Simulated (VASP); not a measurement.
# CaF2 (Fm-3m) in VASP: settings compared

CaF2 is run at these levels: LDA, PBEsol; tasks: single point.

All numbers are computed with VASP 6.6.1; they aren't measurements. Logs are shortened: lines on timing, memory, paths and dates and some standing lists are left out, and cuts for length are marked.

### 1 The cell of the first run

Symmetry: Fm-3m, No. 225, cubic system. The conventional cell has a = 5.569 Å, b = 5.569 Å, c = 5.569 Å, α = 90.00°, β = 90.00°, γ = 90.00°. Ca (site symmetry m-3m) has 8 F at 2.41 Å within 3.2 Å. Within 3.2 Å of F (site symmetry -43m) lie 4 Ca at 2.41 Å and 6 F at 2.78 Å.

### 2 Single point, LDA (14.39 Å³/atom)

The input, INCAR:

```
SYSTEM = CaF2
PREC = Accurate
ENCUT = 600
EDIFF = 1E-6
ISMEAR = -1
SIGMA = 0.05
LREAL = .False.
LASPH = .True.
NELM = 120
ALGO = Normal
ISIF = 2
LWAVE = .False.
LCHARG = .False.
GGA = CA
NBANDS = 19
GGA_COMPAT = .False.
```

The input, KPOINTS:

```
Automatic mesh
0
Gamma
  8 8 8
  0 0 0
```

The input, POSCAR:

```
CaF2
1.0
    0.0000000000      2.7845626180      2.7845626180
    2.7845626180      0.0000000000      2.7845626180
    2.7845626180      2.7845626180      0.0000000000
Ca F
1 2
Direct
    0.0000000000      0.0000000000      0.0000000000
    0.7500000000      0.7500000000      0.7500000000
    0.2500000000      0.2500000000      0.2500000000
```

Potentials or basis: VASP PAW LDA potentials, release 64 (Ca_sv, F).

Run with:

```
> cat potpaw_LDA.64/Ca_sv/POTCAR potpaw_LDA.64/F/POTCAR > POTCAR
> mpirun -np 1 vasp_std > vasp.out
```

OUTCAR:

```text
SYSTEM = CaF2
   PREC = Accurate
   ENCUT = 600
   EDIFF = 1E-6
   ISMEAR = -1
   LREAL = .False.
   LASPH = .True.
   NELM = 120
   ISIF = 2
   GGA = CA

 ion  position               nearest neighbor table
   1  0.000  0.000  0.000-   2 2.41   2 2.41   2 2.41   2 2.41   3 2.41   3 2.41   3 2.41   3 2.41

   2  0.750  0.750  0.750-   1 2.41   1 2.41   1 2.41   1 2.41
   3  0.250  0.250  0.250-   1 2.41   1 2.41   1 2.41   1 2.41

  LATTYP: Found a face centered cubic cell.
 ALAT       =     5.5691252360

  Lattice vectors:

 A1 = (   0.0000000000,   2.7845626180,   2.7845626180)
 A2 = (   2.7845626180,   0.0000000000,   2.7845626180)
 A3 = (   2.7845626180,   2.7845626180,   0.0000000000)

Analysis of symmetry for initial positions (statically):
=====================================================================
 Subroutine PRICEL returns:
 Original cell was already a primitive cell.

 Routine SETGRP: Setting up the symmetry group for a
 face centered cubic supercell.

 Subroutine GETGRP returns: Found 48 space group operations
 (whereof 48 operations were pure point group operations)
 out of a pool of 48 trial point group operations.

The static configuration has the point symmetry O_h .

Analysis of symmetry for dynamics (positions and initial velocities):
=====================================================================
 Subroutine PRICEL returns:
 Original cell was already a primitive cell.

 Routine SETGRP: Setting up the symmetry group for a
 face centered cubic supercell.

 Subroutine GETGRP returns: Found 48 space group operations
 (whereof 48 operations were pure point group operations)
 out of a pool of 48 trial point group operations.

The dynamic configuration has the point symmetry O_h .

 Subroutine INISYM returns: Found 48 space group operations
 (whereof 48 operations are pure point group operations),
 and found     1 'primitive' translations

----------------------------------------------------------------------------------------

                                     Primitive cell

  volume of cell :      43.1818

  direct lattice vectors                    reciprocal lattice vectors
     0.000000000  2.784562618  2.784562618    -0.179561414  0.179561414  0.179561414
     2.784562618  0.000000000  2.784562618     0.179561414 -0.179561414  0.179561414
     2.784562618  2.784562618  0.000000000     0.179561414  0.179561414 -0.179561414

  length of vectors
     3.937966220  3.937966220  3.937966220     0.311009491  0.311009491  0.311009491

  position of ions in fractional coordinates (direct lattice)
     0.000000000  0.000000000  0.000000000
[... 80 lines left out ...]
   EDIFF  = 0.1E-05   stopping-criterion for ELM
   LREAL  =      F    real-space projection
   EDIFFG = 0.1E-04   stopping-criterion for IOM
   NSW    =      0    number of steps for IOM
   IBRION =     -1    ionic relax: 0-MD 1-quasi-New 2-CG
   NFREE  =      0    steps in history (QN), initial steepest desc. (CG)
   ISIF   =      2    stress and relaxation
   ISYM   =      2    0-nonsym 1-usesym 2-fastsym
   POTIM  = 0.5000    time-step for ionic-motion
   TEBEG  =    0.0;   TEEND  =   0.0 temperature during run
   PSTRESS=    0.0 pullay stress
   NELECT =      24.0000    total number of electrons
   NUPDOWN=      -1.0000    fix difference up-down
   EMIN   =  10.00;   EMAX   =-10.00  energy-range for DOS
   EFERMI =   0.00;   METHOD = LEGACY
   ISMEAR =    -1;   SIGMA  =   0.05  broadening in eV -4-tet -1-fermi 0-gaus
   EFERMI_NEDOS =   21; number of points for ismear=-14 and -15
   IALGO  =     38    algorithm
   IMIX   =      4    mixing-type and parameters
     AMIX     =   0.40;   BMIX     =  1.00
     AMIX_MAG =   1.60;   BMIX_MAG =  1.00
  volume/ion in A,a.u.               =      14.39        97.14
  Fermi-wavevector in a.u.,A,eV,Ry     =   1.346000  2.543570 24.649877  1.811715
  Thomas-Fermi vector in A             =   2.473867
   LORBIT       =      0    0 simple, 1 ext, 2 COOP (PROOUT), +10 PAW based schemes
   GGA     = CA    functional components
   LHFCALC =     F    Hartree Fock is set to
   AEXX    =    0.0000 exact exchange contribution
   IVDW    =     0    specifies the selected vdW correction
   LEPSILON=     F    determine dielectric tensor
   LRPA    =     F    only Hartree local field effects (RPA)
 non-spin polarized calculation
  energy-cutoff  :      600.00
  volume of cell :       43.18
 maximum number of plane-waves:      1459
   NGX = 15   NGY = 15   NGZ = 15

 number of electron      24.0000019 magnetization

 Free energy of the ion-electron system (eV)
  ---------------------------------------------------
  ext. energy  EPLUGINS =         0.00000000
  ---------------------------------------------------
  free energy    TOTEN  =       -18.84425579 eV

  energy without entropy =      -18.84425579  energy(sigma->0) =      -18.84425579

 E-fermi :  -0.5113     XC(G=0): -10.0827

 val. band max:       -1.6645937105   @ k =   0.5000   0.5000   0.0000
 cond. band min:       4.9106745563   @ k =   0.0000   0.0000   0.0000
 fundamental gap:      6.5752682668
 Fermi energy:        -0.5113245689

 k-point     1 :       0.0000    0.0000    0.0000
  band No.  band energies     occupation
      1     -37.3735      2.00000
      2     -21.0533      2.00000
      3     -20.3244      2.00000
      4     -18.6134      2.00000
      5     -18.6134      2.00000
      6     -18.6134      2.00000
[... 505 lines left out ...]
      6     -18.1946      2.00000
[... 11 lines left out ...]
     18      10.1703      0.00000
     19      11.5232      0.00000

 [... further k-points ...]

------------------------ aborting loop because EDIFF is reached ----------------------------------------

  FORCE on cell =-STRESS in cart. coord.  units (eV):
  Direction    XX          YY          ZZ          XY          YZ          ZX
  --------------------------------------------------------------------------------------
  -------------------------------------------------------------------------------------
  Total       -2.6492486     -2.6492486     -2.6492486     -0.0000000      0.0000000      0.0000000
  in kB      -98.2952065    -98.2952065    -98.2952065     -0.0000000      0.0000000      0.0000000
  external PRESSURE =     -98.2952065 kB  Pullay stress =       0.0000000 kB

 VOLUME and BASIS-vectors are now :
 -----------------------------------------------------------------------------
  energy-cutoff  :      600.00
  volume of cell :       43.18
      direct lattice vectors                 reciprocal lattice vectors
     0.000000000  2.784562618  2.784562618    -0.179561414  0.179561414  0.179561414
     2.784562618  0.000000000  2.784562618     0.179561414 -0.179561414  0.179561414
     2.784562618  2.784562618  0.000000000     0.179561414  0.179561414 -0.179561414

 POSITION                                       TOTAL-FORCE (eV/Angst)
 -----------------------------------------------------------------------------------
      0.00000      0.00000      0.00000         0.000000      0.000000      0.000000
      4.17684      4.17684      4.17684         0.000000      0.000000      0.000000
      1.39228      1.39228      1.39228        -0.000000     -0.000000     -0.000000
 -----------------------------------------------------------------------------------
    total drift:                                0.000000     -0.000000      0.000000

  FREE ENERGIE OF THE ION-ELECTRON SYSTEM (eV)
  ---------------------------------------------------
  free  energy   TOTEN  =       -18.8442557926 eV

  energy  without entropy=      -18.8442557925  energy(sigma->0) =      -18.84425579
```

stdout:

```text
POSCAR found type information on POSCAR CaF
 POSCAR found :  2 types and       3 ions
 scaLAPACK will be used
 LDA part: xc-table for (Slater(with rela. corr.)+CA(PZ))
 , standard interpolation
 POSCAR, INCAR and KPOINTS ok, starting setup
 FFT: planning ... GRIDC
 FFT: planning ... GRID_SOFT
 FFT: planning ... GRID
 WAVECAR not read
 entering main loop
```

It took 34 s on 1 thread of Intel Xeon 8259CL, shared host; peak memory 0.17 GiB.

What came out:

- Free energy: -18.8443 eV
- Pressure: -9.8 GPa
- Band gap on the k mesh: 6.58 eV (least direct gap 6.83 eV)

Levels at points of the mesh, in eV from the valence-band top:
| k point | band 8 | band 9 | band 10 | band 11 | band 12 | band 13 | band 14 | band 15 | band 16 | band 17 |
| --- | --- | --- | --- | --- | --- | --- | --- | --- | --- | --- |
| (0.00, 0.00, 0.00) | -1.99 | -1.99 | -0.25 | -0.25 | -0.25 | 6.58 | 8.81 | 8.81 | 10.74 | 10.74 |
| (0.50, 0.00, 0.00) | -1.43 | -1.26 | -1.20 | -0.81 | -0.81 | 9.00 | 9.00 | 9.27 | 10.02 | 10.51 |
| (0.50, 0.50, 0.00) | -1.60 | -1.60 | -0.34 | -0.34 | 0.00 | 7.71 | 9.09 | 9.70 | 10.44 | 10.44 |

Caveat: the cell stands under tension. A k mesh can miss the band edges.

### 3 Single point, PBEsol (14.39 Å³/atom)

The input, INCAR:

```
ALGO = Normal
EDIFF = 1E-6
ENCUT = 600
GGA = PS
GGA_COMPAT = F
ISIF = 2
ISMEAR = -1
LASPH = T
LCHARG = T
LELF = T
LREAL = F
LVHAR = T
LWAVE = F
NBANDS = 19
NELM = 120
PREC = Accurate
SIGMA = 0.05
```

The input, KPOINTS:

```
k-points
0
Gamma
  8 8 8
```

POSCAR is that of step 2.

Potentials or basis: VASP PAW PBE potentials, release 64 (Ca_sv, F).

Run with:

```
> cat potpaw_PBE.64/Ca_sv/POTCAR potpaw_PBE.64/F/POTCAR > POTCAR
> mpirun -np 1 vasp_std > vasp.out
```

OUTCAR:

```text
EDIFF = 1E-6
   ENCUT = 600
   GGA = PS
   ISIF = 2
   ISMEAR = -1
   LASPH = T
   LREAL = F
   NELM = 120
   PREC = Accurate

 ion  position               nearest neighbor table
   1  0.000  0.000  0.000-   2 2.41   2 2.41   2 2.41   2 2.41   3 2.41   3 2.41   3 2.41   3 2.41

   2  0.750  0.750  0.750-   1 2.41   1 2.41   1 2.41   1 2.41
   3  0.250  0.250  0.250-   1 2.41   1 2.41   1 2.41   1 2.41

  LATTYP: Found a face centered cubic cell.
 ALAT       =     5.5691252360

  Lattice vectors:

 A1 = (   0.0000000000,   2.7845626180,   2.7845626180)
 A2 = (   2.7845626180,   0.0000000000,   2.7845626180)
 A3 = (   2.7845626180,   2.7845626180,   0.0000000000)

Analysis of symmetry for initial positions (statically):
=====================================================================
 Subroutine PRICEL returns:
 Original cell was already a primitive cell.

 Routine SETGRP: Setting up the symmetry group for a
 face centered cubic supercell.

 Subroutine GETGRP returns: Found 48 space group operations
 (whereof 48 operations were pure point group operations)
 out of a pool of 48 trial point group operations.

The static configuration has the point symmetry O_h .

Analysis of symmetry for dynamics (positions and initial velocities):
=====================================================================
 Subroutine PRICEL returns:
 Original cell was already a primitive cell.

 Routine SETGRP: Setting up the symmetry group for a
 face centered cubic supercell.

 Subroutine GETGRP returns: Found 48 space group operations
 (whereof 48 operations were pure point group operations)
 out of a pool of 48 trial point group operations.

The dynamic configuration has the point symmetry O_h .

 Subroutine INISYM returns: Found 48 space group operations
 (whereof 48 operations are pure point group operations),
[... 112 lines left out ...]
   EFERMI =   0.00;   METHOD = LEGACY
   ISMEAR =    -1;   SIGMA  =   0.05  broadening in eV -4-tet -1-fermi 0-gaus
   EFERMI_NEDOS =   21; number of points for ismear=-14 and -15
   IALGO  =     38    algorithm
   IMIX   =      4    mixing-type and parameters
     AMIX     =   0.40;   BMIX     =  1.00
     AMIX_MAG =   1.60;   BMIX_MAG =  1.00
  volume/ion in A,a.u.               =      14.39        97.14
  Fermi-wavevector in a.u.,A,eV,Ry     =   1.346000  2.543570 24.649877  1.811715
  Thomas-Fermi vector in A             =   2.473867
   LORBIT       =      0    0 simple, 1 ext, 2 COOP (PROOUT), +10 PAW based schemes
   GGA     = PS    functional components
   LHFCALC =     F    Hartree Fock is set to
   AEXX    =    0.0000 exact exchange contribution
   IVDW    =     0    specifies the selected vdW correction
   LEPSILON=     F    determine dielectric tensor
   LRPA    =     F    only Hartree local field effects (RPA)
 non-spin polarized calculation
  energy-cutoff  :      600.00
  volume of cell :       43.18
 maximum number of plane-waves:      1459
   NGX = 15   NGY = 15   NGZ = 15

 number of electron      24.0000019 magnetization

 Free energy of the ion-electron system (eV)
  ---------------------------------------------------
  ext. energy  EPLUGINS =         0.00000000
  ---------------------------------------------------
  free energy    TOTEN  =       -17.85013759 eV

  energy without entropy =      -17.85013759  energy(sigma->0) =      -17.85013759

 E-fermi :  -0.3382     XC(G=0):  -9.5991

 val. band max:       -1.3813921980   @ k =   0.5000   0.5000   0.0000
 cond. band min:       5.3883240549   @ k =   0.0000   0.0000   0.0000
 fundamental gap:      6.7697162529
 Fermi energy:        -0.3381809205

 k-point     1 :       0.0000    0.0000    0.0000
  band No.  band energies     occupation
      1     -37.4772      2.00000
      2     -21.0636      2.00000
      3     -20.3622      2.00000
      4     -18.4991      2.00000
      5     -18.4991      2.00000
      6     -18.4991      2.00000
[... 505 lines left out ...]
      6     -18.1179      2.00000
[... 11 lines left out ...]
     18      10.6128      0.00000
     19      11.9895      0.00000

 [... further k-points ...]

------------------------ aborting loop because EDIFF is reached ----------------------------------------

  FORCE on cell =-STRESS in cart. coord.  units (eV):
  Direction    XX          YY          ZZ          XY          YZ          ZX
  --------------------------------------------------------------------------------------
  -------------------------------------------------------------------------------------
  Total       -1.5449706     -1.5449706     -1.5449706     -0.0000000      0.0000000     -0.0000000
  in kB      -57.3231245    -57.3231245    -57.3231245     -0.0000000      0.0000000     -0.0000000
  external PRESSURE =     -57.3231245 kB  Pullay stress =       0.0000000 kB

 VOLUME and BASIS-vectors are now :
 -----------------------------------------------------------------------------
  energy-cutoff  :      600.00
  volume of cell :       43.18
      direct lattice vectors                 reciprocal lattice vectors
     0.000000000  2.784562618  2.784562618    -0.179561414  0.179561414  0.179561414
     2.784562618  0.000000000  2.784562618     0.179561414 -0.179561414  0.179561414
     2.784562618  2.784562618  0.000000000     0.179561414  0.179561414 -0.179561414

 POSITION                                       TOTAL-FORCE (eV/Angst)
 -----------------------------------------------------------------------------------
      0.00000      0.00000      0.00000         0.000000     -0.000000     -0.000000
      4.17684      4.17684      4.17684         0.000000     -0.000000      0.000000
      1.39228      1.39228      1.39228        -0.000000      0.000000     -0.000000
 -----------------------------------------------------------------------------------
    total drift:                                0.000000     -0.000000      0.000000

  FREE ENERGIE OF THE ION-ELECTRON SYSTEM (eV)
  ---------------------------------------------------
  free  energy   TOTEN  =       -17.8501375940 eV

  energy  without entropy=      -17.8501375939  energy(sigma->0) =      -17.85013759
```

OSZICAR:

```text
N       E                     dE             d eps       ncg     rms          rms(c)
DAV:   1     0.226075969783E+03    0.22608E+03   -0.14449E+04  1102   0.141E+03
DAV:   2    -0.706984730456E+01   -0.23315E+03   -0.22590E+03  1339   0.364E+02
DAV:   3    -0.185339866533E+02   -0.11464E+02   -0.11414E+02  1235   0.847E+01
DAV:   4    -0.189450988223E+02   -0.41111E+00   -0.40984E+00  1742   0.123E+01
DAV:   5    -0.189479715206E+02   -0.28727E-02   -0.28726E-02  1239   0.116E+00    0.743E+00
DAV:   6    -0.178496668208E+02    0.10983E+01   -0.46442E+00  1198   0.146E+01    0.309E+00
DAV:   7    -0.178358803650E+02    0.13786E-01   -0.11013E-01  1320   0.330E+00    0.172E+00
DAV:   8    -0.178465909167E+02   -0.10711E-01   -0.36398E-02  1242   0.215E+00    0.213E-01
DAV:   9    -0.178492376852E+02   -0.26468E-02   -0.82898E-03  1331   0.633E-01    0.139E-01
DAV:  10    -0.178501222778E+02   -0.88459E-03   -0.19765E-03  1172   0.377E-01    0.222E-02
DAV:  11    -0.178501307197E+02   -0.84419E-05   -0.52578E-05  1285   0.718E-02    0.786E-03
DAV:  12    -0.178501378035E+02   -0.70838E-05   -0.13514E-05  1192   0.248E-02    0.328E-03
DAV:  13    -0.178501375940E+02    0.20953E-06   -0.17027E-06  1152   0.997E-03
   1 F= -.17850138E+02 E0= -.17850138E+02  d E =-.752318E-10
```

stdout:

```text
POSCAR found type information on POSCAR CaF
 POSCAR found :  2 types and       3 ions
 scaLAPACK will be used
 -----------------------------------------------------------------------------
|                                                                             |
|                                                                             |
|     You enforced a specific xc type in the INCAR file but a different       |
|     I HOPE YOU KNOW WHAT YOU ARE DOING!                                     |
|                                                                             |
 -----------------------------------------------------------------------------

 LDA part: xc-table for (Slater+PW92), standard interpolation
 POSCAR, INCAR and KPOINTS ok, starting setup
 FFT: planning ... GRIDC
 FFT: planning ... GRID_SOFT
 FFT: planning ... GRID
 WAVECAR not read
 entering main loop
```

Wall time 42 s (1 thread of Intel Xeon 8259CL, shared host); peak memory 0.19 GiB.

What came out:

```
Free energy            : -17.8501 eV
Pressure               : -5.7 GPa
Band gap on the k mesh : 6.77 eV (least direct gap 7.02 eV)
```

Caveat: the cell stands under tension; the PAW data sets were made with another functional, which shifts forces and pressure a little.
